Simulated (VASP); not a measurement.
Set up this calculation in VASP 6.6.1, as the native input.

```
Task                   : relaxation of the atoms
Functional             : PBEsol
Potentials or basis    : VASP PAW PBE potentials, release 64 (N, V_sv)
Cutoff                 : 520 eV
k mesh                 : 12 × 12 × 1
Occupations            : gaussian, width 0.1 eV
Spin                   : no spin polarisation
Dipole correction      : yes
Further INCAR settings : ALGO = Normal; EDIFF = 1e-07; NELMDL = -8; IBRION = 2; EDIFFG = -0.02; NSW = 80
```

The structure of V5N6 lies in POSCAR:

```
V5N6
1.0
    2.8799338846      0.0000000000      0.0000000000
   -1.4399669423      2.4940959053      0.0000000000
    0.0000000000      0.0000000000     26.7572808505
N V
6 5
Direct
    0.3333333333      0.6666666667      0.2802975400
    0.0000000000      0.0000000000      0.3681785240
    0.6666666667      0.3333333333      0.4560595080
    0.3333333333      0.6666666667      0.5439404920
    0.0000000000      0.0000000000      0.6318214760
    0.6666666667      0.3333333333      0.7197024600
    0.6666666667      0.3333333333      0.3242380320
    0.3333333333      0.6666666667      0.4121190160
    0.0000000000      0.0000000000      0.5000000000
    0.6666666667      0.3333333333      0.5878809840
    0.3333333333      0.6666666667      0.6757619680
```

The input as run:

INCAR

```
SYSTEM = V5N6
PREC     = Accurate       ! precision mode
ENCUT    = 520            ! plane-wave cutoff, eV
EDIFF    = 1E-7           ! SCF threshold, eV
ISMEAR   = 0              ! smearing method
SIGMA    = 0.1            ! smearing width, eV
LREAL    = .FALSE.        ! projectors in reciprocal space
LASPH    = .TRUE.         ! aspherical terms in the spheres
NELM     = 120            ! most SCF steps
ALGO     = Normal         ! electronic algorithm
ISIF     = 2              ! what is computed and relaxed
LWAVE    = .FALSE.        ! write WAVECAR
LCHARG   = .FALSE.        ! write CHGCAR
LDIPOL   = .TRUE.       
IDIPOL   = 3            
DIPOL    = 0.5 0.5 0.500
GGA      = PS             ! functional
IBRION   = 2              ! ionic algorithm
NSW      = 80             ! ionic steps
EDIFFG   = -0.02          ! ionic threshold
GGA_COMPAT= .FALSE.      
NELMIN   = 4            
NELMDL   = -8           
KPAR     = 4
```

KPOINTS

```
Automatic mesh
0
G
  12 12 1
  0 0 0
```

Potentials or basis: VASP PAW PBE potentials, release 64 (N, V_sv).

Command:

```console
$ cat potpaw_PBE.64/N/POTCAR potpaw_PBE.64/V_sv/POTCAR > POTCAR
$ mpirun -np 4 vasp_std > vasp.out
```

Results of the run:

```yaml
Energy_gained_by_relaxing: 137.4 meV/atom
Ionic_steps: 16
Largest_force_after_relaxing: 0.010 eV/Å
Band_gap_on_the_k_mesh: zero (an odd number of electrons rules out a gap without spin polarisation)
```

Caveat: the PAW data sets were made with another functional, which shifts forces and pressure a little; an odd number of electrons without spin polarisation forces a metal; a magnetic or distorted state may lie lower; the run has no spin polarisation.

Run time: 26 min on 4 MPI ranks on AMD EPYC 7R13 Processor (Zen 3), on a shared host, peak memory 0.43 GiB a rank.
